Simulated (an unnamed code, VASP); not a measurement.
MoSe2: VASP beside the unnamed code

```
CELL_PARAMETERS angstrom
3.28200 0.00000 0.00000
-1.64100 2.84230 0.00000
0.00000 0.00000 32.68329
ATOMIC_POSITIONS crystal
Se 0.33333 0.66667 0.45051
Se 0.33333 0.66667 0.54946
Mo 0.00000 0.00000 0.49999
```

Alike in both runs: task single point; functional PBE; dispersion D3(BJ); k mesh 9 × 9 × 1; occupations gaussian, width 0.02 eV; no spin polarisation.

|  | VASP | unnamed code |
| --- | --- | --- |
| version | VASP 6.6.1 | unnamed code |
| potentials or method | VASP PAW PBE potentials, release 64 (Se, Mo_sv), cutoff 400 eV | scalar-relativistic, plane waves, PAW |
| valence electrons in the cell | 26 | 46 |

```tsv
	VASP	unnamed code	unnamed code less VASP
gap on the k mesh at the Fermi level (eV)	1.48	1.48	0.000
least direct gap on the mesh (eV)	1.48	1.48	0.000
rms of the force components (eV/Å)	0.509	0.487	-0.0224
```

VASP's potentials hold 26 valence electrons a cell and the unnamed code's 46, so a difference there can come from the potentials and not from the codes. The unnamed code's warnings: structure snapped to symmetry.

Time and hardware:

- unnamed code: 14 s of wall time on 2 threads of an Arm Neoverse N1, started by `dft run input.yaml --threads 2 --pin off --max-ram 6144MiB --backend cpu --events-out ev --progress --plain --runs-dir out`.

Each run was timed once on a shared host, so it is rough. A run may also have computed things that aren't shown. The unnamed code was a development build.
